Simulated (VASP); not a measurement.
# AlGaN2 (P3m1) in VASP: G0W0 quasiparticle levels with LDA

Aim: the G0W0 quasiparticle levels of AlGaN2 with LDA.

Program: VASP 6.6.1. These are calculated values, not measurements. Logs are shortened: lines on timing, memory, paths and dates and some standing lists are left out, and cuts for length are marked.

## 1. The cell of the first run

Symmetry: P3m1, No. 156, trigonal system. Conventional cell: a = 3.143 Å, b = 3.143 Å, c = 5.093 Å, α = 90.00°, β = 90.00°, γ = 120.00°. Within 2.5 Å of Al (site symmetry 3m) lie 4 N at 1.89 to 1.90 Å. Within 2.6 Å of Ga (site symmetry 3m) lie 4 N at 1.93 to 1.96 Å. N (site symmetry 3m) has 3 Al at 1.90 Å and 1 Ga at 1.96 Å within 2.5 Å. N (site symmetry 3m) has 1 Al at 1.89 Å and 3 Ga at 1.93 Å within 2.5 Å.

## 2. G0W0 quasiparticle levels, LDA

Input file POSCAR:

```
AlGaN2
1.0
    3.1434241443      0.0000000000      0.0000000000
   -1.5717120722      2.7222851639      0.0000000000
    0.0000000000      0.0000000000      5.0929817102
Al Ga N
1 1 2
Direct
    0.0000000000      0.0000000000      0.9993285622
    0.6666666667      0.3333333333      0.4973266708
    0.6666666667      0.3333333333      0.1121797162
    0.0000000000      0.0000000000      0.6275650607
```

Input file INCAR.step1:

```
PREC = Accurate
ENCUT = 500
EDIFF = 1E-8
ISMEAR = 0
SIGMA = 0.01
LREAL = False
LASPH = True
NELM = 60
ALGO = Normal
LWAVE = True
LCHARG = False
GGA = CA
```

Input file INCAR.step2:

```
PREC = Accurate
ENCUT = 500
EDIFF = 1E-8
ISMEAR = 0
SIGMA = 0.01
LREAL = False
LASPH = True
NELM = 1
ALGO = Exact
LWAVE = True
LCHARG = False
GGA = CA
NBANDS = 176
LOPTICS = True
ISTART = 1
```

Input file INCAR.step3:

```
PREC = Accurate
ENCUT = 500
EDIFF = 1E-8
ISMEAR = 0
SIGMA = 0.01
LREAL = False
LASPH = True
ALGO = EVGW0
LWAVE = False
LCHARG = False
GGA = CA
NELMGW = 1
NBANDS = 176
ENCUTGW = 140.0
NOMEGA = 96
PRECFOCK = Fast
ISTART = 1
NBANDSGW = 21
OMEGAMAX = 30
```

Input file KPOINTS:

```
regular mesh
0
Gamma
  6 6 4
```

Potentials or basis: VASP PAW LDA potentials, release 64 (Al_GW, Ga_d_GW, N_GW).

Run with:

```console
$ cat potpaw_LDA.64/Al_GW/POTCAR potpaw_LDA.64/Ga_d_GW/POTCAR potpaw_LDA.64/N_GW/POTCAR > POTCAR
$ cp INCAR.step1 INCAR
$ mpirun -np 1 vasp_std > vasp.out
$ cp INCAR.step2 INCAR
$ mpirun -np 1 vasp_std > vasp.out
$ cp INCAR.step3 INCAR
$ mpirun -np 1 vasp_std > vasp.out
```

OUTCAR:

```text
PREC = Accurate
   ENCUT = 500
   EDIFF = 1E-8
   ISMEAR = 0
   LREAL = False
   LASPH = True
   GGA = CA
   NELMGW = 1
   ENCUTGW = 140.0
   PRECFOCK = Fast
   ISTART = 1

 ion  position               nearest neighbor table
   1  0.000  0.000  0.999-   4 1.89   3 1.90   3 1.90   3 1.90
   2  0.667  0.333  0.497-   4 1.93   4 1.93   4 1.93   3 1.96
   3  0.667  0.333  0.112-   1 1.90   1 1.90   1 1.90   2 1.96
   4  0.000  0.000  0.628-   1 1.89   2 1.93   2 1.93   2 1.93

  LATTYP: Found a hexagonal cell.
 ALAT       =     3.1434241443
 C/A-ratio  =     1.6202018806

  Lattice vectors:

 A1 = (   3.1434241443,   0.0000000000,   0.0000000000)
 A2 = (  -1.5717120722,   2.7222851639,   0.0000000000)
 A3 = (   0.0000000000,   0.0000000000,   5.0929817102)

Analysis of symmetry for initial positions (statically):
=====================================================================
 Subroutine PRICEL returns:
 Original cell was already a primitive cell.

 Routine SETGRP: Setting up the symmetry group for a
 hexagonal supercell.

 Subroutine GETGRP returns: Found  6 space group operations
 (whereof  6 operations were pure point group operations)
 out of a pool of 24 trial point group operations.

The static configuration has the point symmetry C_3v.

Analysis of symmetry for dynamics (positions and initial velocities):
=====================================================================
 Subroutine PRICEL returns:
 Original cell was already a primitive cell.

 Routine SETGRP: Setting up the symmetry group for a
 hexagonal supercell.

 Subroutine GETGRP returns: Found  6 space group operations
 (whereof  6 operations were pure point group operations)
 out of a pool of 24 trial point group operations.

The dynamic configuration has the point symmetry C_3v.

 Subroutine INISYM returns: Found  6 space group operations
 (whereof  6 operations are pure point group operations),
 and found     1 'primitive' translations

----------------------------------------------------------------------------------------

                                     Primitive cell

  volume of cell :      43.5822

  direct lattice vectors                    reciprocal lattice vectors
     3.143424144  0.000000000  0.000000000     0.318124425  0.183669223  0.000000000
    -1.571712072  2.722285164  0.000000000     0.000000000  0.367338445  0.000000000
     0.000000000  0.000000000  5.092981710     0.000000000  0.000000000  0.196348634

  length of vectors
     3.143424144  3.143424144  5.092981710     0.367338445  0.367338445  0.196348634

  position of ions in fractional coordinates (direct lattice)
     0.000000000  0.000000000  0.999328562
     0.666666667  0.333333333  0.497326671
     0.666666667  0.333333333  0.112179716
     0.000000000  0.000000000  0.627565061

  ion indices of the primitive-cell ions
   primitive index   ion index
                 1           1
                 2           2
                 3           3
                 4           4

----------------------------------------------------------------------------------------

 KPOINTS: regular mesh

Automatic generation of k-mesh.
 Grid dimensions read from file:
 generate k-points for:    6    6    4

 Generating k-lattice:

  Cartesian coordinates                     Fractional coordinates (reciprocal lattice)
     0.053020738  0.030611537  0.000000000     0.166666667  0.000000000  0.000000000
     0.000000000  0.061223074  0.000000000     0.000000000  0.166666667  0.000000000
     0.000000000  0.000000000  0.049087158     0.000000000  0.000000000  0.250000000

  Length of vectors
     0.061223074  0.061223074  0.049087158

  Shift w.r.t. Gamma in fractional coordinates (k-lattice)
     0.000000000  0.000000000  0.000000000

 Subroutine IBZKPT returns following result:
 ===========================================

 Found     24 irreducible k-points:

 Following reciprocal coordinates:
            Coordinates               Weight
  0.000000  0.000000  0.000000      1.000000
  0.166667 -0.000000  0.000000      6.000000
  0.333333 -0.000000  0.000000      6.000000
  0.500000  0.000000  0.000000      3.000000
  0.166667  0.166667  0.000000      6.000000
  0.333333  0.166667  0.000000     12.000000
[... 16 lines left out ...]
  0.333333  0.166667  0.500000     12.000000
  0.333333  0.333333  0.500000      2.000000
   k-points           NKPTS =     24   k-points in BZ     NKDIM =    144   number of bands    NBANDS=    176
   number of dos      NEDOS =    301   number of ions     NIONS =      4
   total plane-waves  NPLWV =  23040
   dimension x,y,z NGX =    24 NGY =   24 NGZ =   40
   dimension x,y,z NGXF=    48 NGYF=   48 NGZF=   80
   ions per type =               1   1   2
   NGX,Y,Z   is equivalent  to a cutoff of  12.69, 12.69, 13.06 a.u.
   NGXF,Y,Z  is equivalent  to a cutoff of  25.39, 25.39, 26.11 a.u.
 SYSTEM =  unknown system
   PREC   = accura    normal or accurate (medium, high low for compatibility)
   ISTART =      1    job   : 0-new  1-cont  2-samecut
   ICHARG =      0    charge: 1-file 2-atom 10-const
   ISPIN  =      1    spin polarized calculation?
   LNONCOLLINEAR =      F non collinear calculations
   LSORBIT =      F    spin-orbit coupling
   LASPH  =      T    aspherical Exc in radial PAW
   ENCUT  =  500.0 eV  36.75 Ry    6.06 a.u.   5.73  5.73  9.29*2*pi/ulx,y,z
   NELM   =     60;   NELMIN=  2; NELMDL=  0     # of ELM steps
   EDIFF  = 0.1E-07   stopping-criterion for ELM
   LREAL  =      F    real-space projection
   EDIFFG = 0.1E-06   stopping-criterion for IOM
   NSW    =      0    number of steps for IOM
   IBRION =     -1    ionic relax: 0-MD 1-quasi-New 2-CG
   NFREE  =      0    steps in history (QN), initial steepest desc. (CG)
   ISIF   =      0    stress and relaxation
   ISYM   =      3    0-nonsym 1-usesym 2-fastsym
   POTIM  = 0.5000    time-step for ionic-motion
   TEBEG  =    0.0;   TEEND  =   0.0 temperature during run
   PSTRESS=    0.0 pullay stress
   NELECT =      26.0000    total number of electrons
   NUPDOWN=      -1.0000    fix difference up-down
   EMIN   =  10.00;   EMAX   =-10.00  energy-range for DOS
   EFERMI =   0.00;   METHOD = LEGACY
   ISMEAR =     0;   SIGMA  =   0.01  broadening in eV -4-tet -1-fermi 0-gaus
   EFERMI_NEDOS =   21; number of points for ismear=-14 and -15
   IALGO  =     38    algorithm
   IMIX   =      4    mixing-type and parameters
     AMIX     =   0.40;   BMIX     =  1.00
     AMIX_MAG =   1.60;   BMIX_MAG =  1.00
  volume/ion in A,a.u.               =      10.90        73.53
  Fermi-wavevector in a.u.,A,eV,Ry     =   1.378150  2.604325 25.841497  1.899296
  Thomas-Fermi vector in A             =   2.503238
   LORBIT       =      0    0 simple, 1 ext, 2 COOP (PROOUT), +10 PAW based schemes
   GGA     = CA    functional components
   LHFCALC =     T    Hartree Fock is set to
   PRECFOCK=fast      Normal, Fast or Accurate (Low or Medium for compatibility)
   ENCUT4O =  -1.0   cutoff for four orbital integrals eV
   NKREDX  =     1    reduce k-point grid by
   NKREDY  =     1    reduce k-point grid by
   NKREDZ  =     1    reduce k-point grid by
   AEXX    =    1.0000 exact exchange contribution
   HFSCREEN=    0.0000 screening length (either q_TF or 0.3 A-1)
   HFSCREENC=   0.0000 screening length for correlation (either q_TF or 0.3 A-1)
   ENCUTFOCK=  -1.0 apply spherical cutoff to Coloumb kernel
   IVDW    =     0    specifies the selected vdW correction
   LEPSILON=     F    determine dielectric tensor
   LRPA    =     F    only Hartree local field effects (RPA)
   LRPAFORCE           =     F    calculate RPA forces
   ENCUTGW             = 140.0    cutoff for response function in eV
   ENCUTGWSOFT         = 112.0    soft cutoff for Coulomb kernel in GW response function in eV
   ENCUTLF             =  -1.0    cutoff for local field effects
   NELMGW              =     1    number of iterations in solving QP/BSE equation
   NELMHF              =     1    number of iterations in the inner HF iteration
   NKREDLFX            =     1    NKREDLFY  =   1   NKREDLFZ  =   1
 non-spin polarized calculation
 Gauss-broadening in eV      SIGMA  =   0.01
  energy-cutoff  :      500.00
  volume of cell :       43.58
 maximum number of plane-waves:      1128
 NGX is ok and might be reduce to    24
  NGX = 14; NGY = 14; NGZ = 24
   NGX = 11   NGY = 11   NGZ = 19
 maximum number of plane-waves:       174
 NGX is ok and might be reduce to    14

 QP shifts <psi_nk| G(iteration)W_0 |psi_nk>: iteration 1
 for sc-GW calculations column KS-energies equals QP-energies in previous step
 and V_xc(KS)=  KS-energies - (<T + V_ion + V_H > + <T+V_H+V_ion>^1  + <V_x>^1)

 k-point   1 :       0.0000    0.0000    0.0000
  band No.  KS-energies  QP-energies   sigma(KS)   V_xc(KS)     V^pw_x(r,r')   Z            occupation Imag(sigma)

      1     -10.5225     -11.7224     -16.5514     -14.8023     -24.5156       0.6860       2.0000       1.1105
      2      -9.3163     -11.3507     -21.4488     -18.6099     -30.0121       0.7166       2.0000       0.6288
      3      -8.2966     -11.2008     -25.6560     -21.7155     -34.8326       0.7370       2.0000       0.2004
      4      -8.2966     -11.2008     -25.6560     -21.7155     -34.8326       0.7370       2.0000       0.2004
      5      -8.0253     -11.0335     -26.0064     -21.9667     -35.1535       0.7447       2.0000       0.1517
      6      -8.0253     -11.0335     -26.0064     -21.9667     -35.1535       0.7447       2.0000       0.1517
[... 13 lines left out ...]
     20      17.1113      18.3657     -10.1155     -11.7044      -4.7700       0.7895       0.0000      -0.1588
     21      17.1113      18.3657     -10.1155     -11.7044      -4.7700       0.7895       0.0000      -0.1588

 k-point   2 :       0.1667   -0.0000    0.0000
  band No.  KS-energies  QP-energies   sigma(KS)   V_xc(KS)     V^pw_x(r,r')   Z            occupation Imag(sigma)

      1     -10.2316     -11.4959     -17.0827     -15.2576     -25.0716       0.6927       2.0000       1.0577
      2      -9.2341     -11.3233     -21.7221     -18.8168     -30.3240       0.7191       2.0000       0.6042
      3      -8.2471     -11.1648     -25.7290     -21.7775     -34.9189       0.7384       2.0000       0.2000
      4      -8.2344     -11.0963     -25.3577     -21.4798     -34.4580       0.7380       2.0000       0.2189
      5      -8.0592     -11.0402     -25.8711     -21.8563     -34.9963       0.7425       2.0000       0.1598
      6      -8.0258     -11.0297     -25.9986     -21.9602     -35.1440       0.7438       2.0000       0.1511
[... 13 lines left out ...]
     20      16.9515      18.0941      -9.9097     -11.3560      -4.6363       0.7900       0.0000      -0.1544
     21      17.4325      18.6163      -9.9469     -11.4555      -4.5208       0.7848       0.0000      -0.1886

 k-point   3 :       0.3333   -0.0000    0.0000
  band No.  KS-energies  QP-energies   sigma(KS)   V_xc(KS)     V^pw_x(r,r')   Z            occupation Imag(sigma)

      1      -9.7147     -11.3886     -19.7670     -17.3951     -28.1318       0.7057       2.0000       0.7927
      2      -9.0160     -11.1066     -21.6783     -18.7773     -30.2209       0.7206       2.0000       0.6065
      3      -8.1682     -11.1149     -25.8439     -21.8708     -35.0475       0.7417       2.0000       0.1961
      4      -8.1617     -11.0850     -25.5739     -21.6198     -34.6492       0.7393       2.0000       0.1764
      5      -8.0021     -11.0118     -26.0294     -21.9896     -35.1867       0.7450       2.0000       0.1521
      6      -7.8135     -10.3967     -24.0002     -20.4954     -32.7641       0.7371       2.0000       0.3408
[... 13 lines left out ...]
     20      16.7093      17.8489     -11.3739     -12.8476      -5.9276       0.7733       0.0000      -0.1854
     21      18.7413      19.9884     -11.0549     -12.6938      -4.9770       0.7609       0.0000      -0.2958
[... 479 lines left out ...]
      1      -9.5376     -11.5552     -21.7108     -18.8848     -30.4058       0.7139       2.0000       0.6049
      2      -8.7074     -10.9059     -22.3410     -19.3123     -30.9347       0.7259       2.0000       0.5478
      3      -8.1896     -11.1178     -25.7023     -21.7404     -34.8531       0.7391       2.0000       0.1912
      4      -8.1400     -11.0900     -25.7330     -21.7484     -34.8547       0.7404       2.0000       0.1733
      5      -8.0157     -11.0091     -25.9565     -21.9331     -35.1063       0.7440       2.0000       0.1592
      6      -7.3724      -9.4016     -21.6428     -18.8679     -29.8583       0.7312       2.0000       0.5709
[... 13 lines left out ...]
     20      17.5847      18.7778     -10.2911     -11.8263      -4.7456       0.7772       0.0000      -0.2010
     21      18.0084      19.1705     -10.9910     -12.4851      -5.3090       0.7778       0.0000      -0.2349

 k-point  24 :       0.3333    0.3333    0.5000
  band No.  KS-energies  QP-energies   sigma(KS)   V_xc(KS)     V^pw_x(r,r')   Z            occupation Imag(sigma)

      1      -9.5013     -11.5757     -22.0175     -19.1185     -30.7645       0.7156       2.0000       0.5773
      2      -8.6432     -10.9640     -22.9570     -19.7738     -31.6579       0.7291       2.0000       0.4883
      3      -8.2002     -11.1277     -25.7235     -21.7577     -34.8895       0.7382       2.0000       0.1936
      4      -8.1031     -11.0671     -25.7804     -21.7810     -34.8906       0.7411       2.0000       0.1619
      5      -8.0504     -11.0362     -25.9356     -21.9080     -35.0893       0.7413       2.0000       0.1591
      6      -7.2006      -9.1027     -21.2051     -18.6018     -29.2920       0.7307       2.0000       0.6132
[... 13 lines left out ...]
     20      17.9165      18.9586      -9.4014     -10.7170      -4.0994       0.7920       0.0000      -0.1854
     21      19.5519      20.4832      -9.8720     -11.0462      -4.4295       0.7932       0.0000      -0.2555
```

Wall time 24 min (1 thread of Intel Xeon 6975P-C (Granite Rapids), shared host); peak memory 0.93 GiB.

Results:

| Item | Value |
| --- | --- |
| Quasiparticle gap | 4.33 eV |
| Least direct quasiparticle gap | 4.33 eV |
| Band gap of the starting levels on the mesh | 2.92 eV |
| Least direct gap of the starting levels on the mesh | 2.92 eV |

Caveat: the k points lie up to 0.38 Å⁻¹ apart; bands, screening cutoff and mesh are small and nothing is extrapolated, so the quasiparticle values aren't converged.
